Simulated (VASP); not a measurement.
Cr, 2 atoms in the cell. The structure is cubic, space group Im-3m (No. 229). Conventional cell: a = 2.822 Å, b = 2.822 Å, c = 2.822 Å, α = 90.00°, β = 90.00°, γ = 90.00°. Cr (site symmetry m-3m) has 14 Cr at 2.44 to 2.82 Å within 3.2 Å. 

```yaml
Program: VASP 6.6.1
Task: single point
Functional: PBE
Dispersion: D3(BJ)
Potentials_or_basis: VASP PAW PBE potentials, release 64 (Cr_pv)
Cutoff: 500 eV
k_mesh: 14 × 14 × 14
Occupations: gaussian, width 0.1 eV
Spin: no spin polarisation
Dipole_correction: no
Further_INCAR_settings: ALGO = Normal; EDIFF = 1e-06; NBANDS = 19
```

Potentials or basis: VASP PAW PBE potentials, release 64 (Cr_pv).

Run with:

```console
$ cat potpaw_PBE.64/Cr_pv/POTCAR > POTCAR
$ mpirun -np 1 vasp_std > vasp.out
```

Hardware: 1 thread of Intel Xeon 8481C, on a shared host.

**Question.** Estimate the wall time of this run.

**Answer.** Wall time 29 s on 1 thread of Intel Xeon 8481C, with other jobs on the host, peak memory 0.18 GiB. Counts: scf iterations 12, k points 120.
